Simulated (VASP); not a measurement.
Here is a VASP 6.6.1 calculation.

INCAR

```
SYSTEM = Si
PREC = Accurate ; ENCUT = 520
EDIFF = 1E-6 ; ISMEAR = 0
SIGMA = 0.15 ; LREAL = .False.
LASPH = .True. ; NELM = 80
ALGO = Normal ; ISIF = 2
LWAVE = .False. ; LCHARG = .False.
GGA = CA ; NBANDS = 26
```

File KPOINTS:

```
Automatic mesh
0
Gamma
  8 8 8
  0 0 0
```

File POSCAR:

```
Si
1.0
   -3.0374174526      3.0374174526      3.2836945433
    3.0374174526     -3.0374174526      3.2836945433
    3.0374174526      3.0374174526     -3.2836945433
Si
8
Direct
    0.2044837085      0.2044837085      0.2044837085
    0.5000000000      0.0000000000      0.2955162915
    0.2955162915      0.5000000000      0.0000000000
    0.0000000000      0.2955162915      0.5000000000
    0.7955162915      0.7955162915      0.7955162915
    0.5000000000      0.0000000000      0.7044837085
    0.7044837085      0.5000000000      0.0000000000
    0.0000000000      0.7044837085      0.5000000000
```

Potentials or basis: VASP PAW LDA potentials, release 64 (Si).

Launch:

```sh
$ cat potpaw_LDA.64/Si/POTCAR > POTCAR
$ mpirun -np 1 vasp_std > vasp.out
```

(1) Estimate the band gap on the k mesh.

(2) What does it give for the largest force?

Results:

(1) zero (bands 16 and 17 overlap by 0.63 eV).

(2) 1.325 eV/Å.

Caveat: the cell differs from its parent crystal (strain -0.0750 x Voigt [1, 1, 0, 0, 0, 0]); semilocal functionals underestimate gaps, and a narrow one can read as zero; forces of over 1 eV/Å act on the atoms, so gaps and moduli don't describe the material at rest.

Timing: the LDA single point behind this (8 atoms in its input) took 2.9 min of wall time on one MPI rank of Intel Xeon Platinum 8488C (Sapphire Rapids). The host was shared with other jobs, which can slow a run.
